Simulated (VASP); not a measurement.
# Na3Zn2N (P6/mmm) in VASP: single point with PBE

Aim: the single point of Na3Zn2N with PBE.

Everything below comes from runs of VASP 6.6.1. Logs are shortened: lines on timing, memory, paths and dates and some standing lists are left out, and cuts for length are marked.

## (1) The cell of the first run

It takes space group P6/mmm (No. 191, hexagonal). Conventional cell: a = 6.062 Å, b = 6.062 Å, c = 4.900 Å, α = 90.00°, β = 90.00°, γ = 120.00°. Na (site symmetry mmm) has 4 Zn at 3.01 Å and 4 Na at 3.03 Å and 4 N at 3.90 Å within 4.0 Å. Within 4.0 Å of Zn (site symmetry -6m2) lie 6 Na at 3.01 Å and 3 Zn at 3.50 Å and 3 N at 3.50 Å. Within 4.6 Å of N (site symmetry 6/mmm) lie 6 Zn at 3.50 Å and 12 Na at 3.90 Å.

The cell was generated, and may not be a known phase.

## (2) Single point, PBE, collinear spin, ferromagnetic start

INCAR

```
PREC = Accurate ; ENCUT = 520
EDIFF = 1E-6 ; ISMEAR = 0
SIGMA = 0.1 ; LREAL = F
LASPH = T ; NELM = 150
ALGO = Normal ; ISIF = 2
LWAVE = F ; LCHARG = T
ISPIN = 2 ; MAGMOM = 0 0 0 0 0 1
LORBIT = 11 ; GGA = PE
LELF = T ; LVHAR = T
NBANDS = 38
```

KPOINTS

```
regular mesh
0
Gamma
  6 6 6
```

POSCAR

```
Na3Zn2N
1.0
    6.0616145869      0.0000000000      0.0000000000
   -3.0308072935      5.2495122202      0.0000000000
    0.0000000000      0.0000000000      4.9002953169
Na Zn N
3 2 1
Direct
    0.5000000000      0.0000000000      0.5000000000
    0.0000000000      0.5000000000      0.5000000000
    0.5000000000      0.5000000000      0.5000000000
    0.3333333333      0.6666666667      0.0000000000
    0.6666666667      0.3333333333      0.0000000000
    0.0000000000      0.0000000000      0.0000000000
```

Potentials or basis: VASP PAW PBE potentials, release 64 (Na_pv, Zn, N).

Started as:

```
> cat potpaw_PBE.64/Na_pv/POTCAR potpaw_PBE.64/Zn/POTCAR potpaw_PBE.64/N/POTCAR > POTCAR
> mpirun -np 1 vasp_std > vasp.out
```

OUTCAR:

```text
PREC = Accurate
   ENCUT = 520
   EDIFF = 1E-6
   ISMEAR = 0
   LREAL = F
   LASPH = T
   NELM = 150
   ISIF = 2
   ISPIN = 2
   LORBIT = 11
   GGA = PE

 ion  position               nearest neighbor table
   1  0.500  0.000  0.500-
   2  0.000  0.500  0.500-
   3  0.500  0.500  0.500-
   4  0.333  0.667  0.000-
   5  0.667  0.333  0.000-
   6  0.000  0.000  0.000-

  LATTYP: Found a hexagonal cell.
 ALAT       =     6.0616145869
 C/A-ratio  =     0.8084142016

  Lattice vectors:

 A1 = (   6.0616145869,   0.0000000000,   0.0000000000)
 A2 = (  -3.0308072935,   5.2495122202,   0.0000000000)
 A3 = (   0.0000000000,   0.0000000000,   4.9002953169)

Analysis of symmetry for initial positions (statically):
=====================================================================
 Subroutine PRICEL returns:
 Original cell was already a primitive cell.

 Routine SETGRP: Setting up the symmetry group for a
 hexagonal supercell.

 Subroutine GETGRP returns: Found 24 space group operations
 (whereof 24 operations were pure point group operations)
 out of a pool of 24 trial point group operations.

The static configuration has the point symmetry D_6h.

Analysis of symmetry for dynamics (positions and initial velocities):
=====================================================================
 Subroutine PRICEL returns:
 Original cell was already a primitive cell.

 Routine SETGRP: Setting up the symmetry group for a
 hexagonal supercell.

 Subroutine GETGRP returns: Found 24 space group operations
 (whereof 24 operations were pure point group operations)
 out of a pool of 24 trial point group operations.

The dynamic configuration has the point symmetry D_6h.

Analysis of structural, dynamic, and magnetic symmetry:
=====================================================================
 Subroutine PRICEL returns:
 Original cell was already a primitive cell.

 Routine SETGRP: Setting up the symmetry group for a
 hexagonal supercell.

 Subroutine GETGRP returns: Found 24 space group operations
 (whereof 24 operations were pure point group operations)
 out of a pool of 24 trial point group operations.

The overall configuration has the point symmetry D_6h.

 Subroutine INISYM returns: Found 24 space group operations
 (whereof 24 operations are pure point group operations),
 and found     1 'primitive' translations

----------------------------------------------------------------------------------------

                                     Primitive cell

  volume of cell :     155.9299

  direct lattice vectors                    reciprocal lattice vectors
     6.061614587  0.000000000  0.000000000     0.164972547  0.095246945  0.000000000
    -3.030807294  5.249512220  0.000000000     0.000000000  0.190493889  0.000000000
     0.000000000  0.000000000  4.900295317     0.000000000  0.000000000  0.204069334

  length of vectors
     6.061614587  6.061614587  4.900295317     0.190493889  0.190493889  0.204069334

  position of ions in fractional coordinates (direct lattice)
     0.500000000  0.000000000  0.500000000
     0.000000000  0.500000000  0.500000000
     0.500000000  0.500000000  0.500000000
     0.333333333  0.666666667  0.000000000
     0.666666667  0.333333333  0.000000000
     0.000000000  0.000000000  0.000000000

  ion indices of the primitive-cell ions
   primitive index   ion index
                 1           1
                 2           2
                 3           3
                 4           4
                 5           5
                 6           6

----------------------------------------------------------------------------------------

 KPOINTS: regular mesh

Automatic generation of k-mesh.
 Grid dimensions read from file:
 generate k-points for:    6    6    6

 Generating k-lattice:

  Cartesian coordinates                     Fractional coordinates (reciprocal lattice)
     0.027495425  0.015874491  0.000000000     0.166666667  0.000000000  0.000000000
     0.000000000  0.031748982  0.000000000     0.000000000  0.166666667  0.000000000
     0.000000000  0.000000000  0.034011556     0.000000000  0.000000000  0.166666667

  Length of vectors
     0.031748982  0.031748982  0.034011556

  Shift w.r.t. Gamma in fractional coordinates (k-lattice)
     0.000000000  0.000000000  0.000000000

 Subroutine IBZKPT returns following result:
 ===========================================

 Found     28 irreducible k-points:

 Following reciprocal coordinates:
            Coordinates               Weight
  0.000000  0.000000  0.000000      1.000000
  0.166667 -0.000000  0.000000      6.000000
  0.333333 -0.000000  0.000000      6.000000
  0.500000  0.000000  0.000000      3.000000
  0.166667  0.166667  0.000000      6.000000
  0.333333  0.166667  0.000000     12.000000
[... 16 lines left out ...]
  0.166667 -0.000000  0.500000      6.000000
  0.333333 -0.000000  0.500000      6.000000
 [... further k-points ...]
   k-points           NKPTS =     28   k-points in BZ     NKDIM =     28   number of bands    NBANDS=     38
   number of dos      NEDOS =    301   number of ions     NIONS =      6
   total plane-waves  NPLWV =  82944
   dimension x,y,z NGX =    48 NGY =   48 NGZ =   36
   dimension x,y,z NGXF=    96 NGYF=   96 NGZF=   72
   ions per type =               3   2   1
   NGX,Y,Z   is equivalent  to a cutoff of  13.16, 13.16, 12.21 a.u.
   NGXF,Y,Z  is equivalent  to a cutoff of  26.33, 26.33, 24.43 a.u.
 SYSTEM =  unknown system
   PREC   = accura    normal or accurate (medium, high low for compatibility)
   ISTART =      0    job   : 0-new  1-cont  2-samecut
   ICHARG =      2    charge: 1-file 2-atom 10-const
   ISPIN  =      2    spin polarized calculation?
   LNONCOLLINEAR =      F non collinear calculations
   LSORBIT =      F    spin-orbit coupling
   LASPH  =      T    aspherical Exc in radial PAW
   ENCUT  =  520.0 eV  38.22 Ry    6.18 a.u.  11.27 11.27  9.11*2*pi/ulx,y,z
   NELM   =    150;   NELMIN=  2; NELMDL= -5     # of ELM steps
   EDIFF  = 0.1E-05   stopping-criterion for ELM
   LREAL  =      F    real-space projection
   EDIFFG = 0.1E-04   stopping-criterion for IOM
   NSW    =      0    number of steps for IOM
   IBRION =     -1    ionic relax: 0-MD 1-quasi-New 2-CG
   NFREE  =      0    steps in history (QN), initial steepest desc. (CG)
   ISIF   =      2    stress and relaxation
   ISYM   =      2    0-nonsym 1-usesym 2-fastsym
   POTIM  = 0.5000    time-step for ionic-motion
   TEBEG  =    0.0;   TEEND  =   0.0 temperature during run
   PSTRESS=    0.0 pullay stress
   NELECT =      50.0000    total number of electrons
   NUPDOWN=      -1.0000    fix difference up-down
   EMIN   =  10.00;   EMAX   =-10.00  energy-range for DOS
   EFERMI =   0.00;   METHOD = LEGACY
   ISMEAR =     0;   SIGMA  =   0.10  broadening in eV -4-tet -1-fermi 0-gaus
   EFERMI_NEDOS =   21; number of points for ismear=-14 and -15
   IALGO  =     38    algorithm
   IMIX   =      4    mixing-type and parameters
     AMIX     =   0.40;   BMIX     =  1.00
     AMIX_MAG =   1.60;   BMIX_MAG =  1.00
  volume/ion in A,a.u.               =      25.99       175.38
  Fermi-wavevector in a.u.,A,eV,Ry     =   1.120525  2.117486 17.083161  1.255577
  Thomas-Fermi vector in A             =   2.257172
   LORBIT       =     11    0 simple, 1 ext, 2 COOP (PROOUT), +10 PAW based schemes
   GGA     = PE    functional components
   LHFCALC =     F    Hartree Fock is set to
   AEXX    =    0.0000 exact exchange contribution
   IVDW    =     0    specifies the selected vdW correction
   LEPSILON=     F    determine dielectric tensor
   LRPA    =     F    only Hartree local field effects (RPA)
 spin polarized calculation
 Gauss-broadening in eV      SIGMA  =   0.10
  energy-cutoff  :      520.00
  volume of cell :      155.93
 maximum number of plane-waves:      4231
 NGX is ok and might be reduce to    48

 number of electron      49.9999993 magnetization       1.3805731

 Free energy of the ion-electron system (eV)
  ---------------------------------------------------
  ext. energy  EPLUGINS =         0.00000000
  ---------------------------------------------------
  free energy    TOTEN  =        -8.66031799 eV

  energy without entropy =       -8.64484555  energy(sigma->0) =       -8.65258177

 E-fermi :   0.4448     XC(G=0):  -7.6987

 val. band max:        0.4260030872   @ k =   0.1667   0.1667   0.5000
 cond. band min:       0.4479307027   @ k =   0.0000   0.0000   0.5000
 fundamental gap:      0.0219276154
 Fermi energy:         0.4447572573

 spin component 1

 k-point     1 :       0.0000    0.0000    0.0000
  band No.  band energies     occupation
      1     -24.5875      1.00000
      2     -24.5040      1.00000
      3     -24.5040      1.00000
      4     -24.4277      1.00000
      5     -24.4132      1.00000
      6     -24.4017      1.00000
[... 949 lines left out ...]
     36       8.2416      0.00000
     37       9.4865      0.00000

 [... further k-points ...]

 spin component 2

 k-point     1 :       0.0000    0.0000    0.0000
  band No.  band energies     occupation
      1     -24.5940      1.00000
      2     -24.5176      1.00000
      3     -24.5176      1.00000
      4     -24.4422      1.00000
      5     -24.4276      1.00000
      6     -24.4160      1.00000
[... 949 lines left out ...]
     36       8.0364      0.00000
     37       9.3587      0.00000

 [... further k-points ...]

 [bands above 37 left out]

------------------------ aborting loop because EDIFF is reached ----------------------------------------

  FORCE on cell =-STRESS in cart. coord.  units (eV):
  Direction    XX          YY          ZZ          XY          YZ          ZX
  --------------------------------------------------------------------------------------
  -------------------------------------------------------------------------------------
  Total        0.0491164      0.0491164      0.0386984     -0.0000000      0.0000000      0.0000000
  in kB        0.5046705      0.5046705      0.3976252     -0.0000000      0.0000000      0.0000000
  external PRESSURE =       0.4689887 kB  Pullay stress =       0.0000000 kB

 VOLUME and BASIS-vectors are now :
 -----------------------------------------------------------------------------
  energy-cutoff  :      520.00
  volume of cell :      155.93
      direct lattice vectors                 reciprocal lattice vectors
     6.061614587  0.000000000  0.000000000     0.164972547  0.095246945  0.000000000
    -3.030807294  5.249512220  0.000000000     0.000000000  0.190493889  0.000000000
     0.000000000  0.000000000  4.900295317     0.000000000  0.000000000  0.204069334

 POSITION                                       TOTAL-FORCE (eV/Angst)
 -----------------------------------------------------------------------------------
      3.03081      0.00000      2.45015         0.000000      0.000000      0.000000
     -1.51540      2.62476      2.45015         0.000000      0.000000      0.000000
      1.51540      2.62476      2.45015         0.000000      0.000000      0.000000
     -0.00000      3.49967      0.00000         0.000000     -0.000000      0.000000
      3.03081      1.74984      0.00000        -0.000000      0.000000     -0.000000
      0.00000      0.00000      0.00000         0.000000      0.000000      0.000000
 -----------------------------------------------------------------------------------
    total drift:                               -0.000000      0.000000      0.000000

  FREE ENERGIE OF THE ION-ELECTRON SYSTEM (eV)
  ---------------------------------------------------
  free  energy   TOTEN  =        -8.6603179884 eV

  energy  without entropy=       -8.6448455518  energy(sigma->0) =       -8.65258177

 total charge

# of ion       s       p       d       tot
------------------------------------------
    1        0.107   5.979   0.000   6.086
    2        0.107   5.979   0.000   6.086
    3        0.107   5.979   0.000   6.086
    4        0.756   0.166   9.719  10.641
    5        0.756   0.166   9.719  10.641
    6        1.340   1.974   0.000   3.315
--------------------------------------------------
tot          3.175  20.242  19.438  42.855

 magnetization (x)

# of ion       s       p       d       tot
------------------------------------------
    1       -0.008  -0.005   0.000  -0.013
    2       -0.008  -0.005   0.000  -0.013
    3       -0.008  -0.005   0.000  -0.013
    4        0.013  -0.045   0.003  -0.028
    5        0.013  -0.045   0.003  -0.028
    6        0.026   1.239   0.000   1.265
--------------------------------------------------
tot          0.027   1.134   0.007   1.168
```

Run time: 5.7 min. Hardware: 1 thread of Intel Xeon 8481C, shared host; peak memory 0.5 GiB.

What came out:

| Quantity | Value |
| --- | --- |
| Free energy | -8.6603 eV |
| Pressure | 0.0 GPa |
| Net moment | 1.38 μB per cell |
| Site moments | Na -0.01; Zn -0.03; N +1.26 μB |
| Valence electrons inside the program's atomic spheres | Na 6.09; Zn 10.64; N 3.31 |

Levels at points of the mesh, in eV from the Fermi level:
Spin up:
```tsv
k point	band 23	band 24	band 25	band 26	band 27	band 28	band 29	band 30
(0.00, 0.00, 0.00)	-1.96	-1.96	-1.92	0.77	0.77	1.26	1.98	3.29
(0.50, 0.00, 0.00)	-2.20	-2.06	-1.32	0.99	1.06	1.64	2.37	3.23
(0.00, 0.00, 0.50)	-1.89	-1.89	-1.39	-1.38	0.84	1.44	1.44	4.17
(0.50, 0.00, 0.50)	-2.43	-2.06	-1.43	-1.18	-0.42	1.66	2.33	3.06
```
Spin down:
```
           k point  band 22  band 23  band 24  band 25  band 26  band 27
(0.00, 0.00, 0.00)    -2.01    -0.21    -0.21     0.17     0.48     0.48
(0.50, 0.00, 0.00)    -3.63    -1.07     0.71     0.78     0.94     1.49
(0.00, 0.00, 0.50)    -2.59    -1.48     0.00     0.00     0.79     0.82
(0.50, 0.00, 0.50)    -2.97    -1.55    -1.01    -0.64     0.38     0.92
```
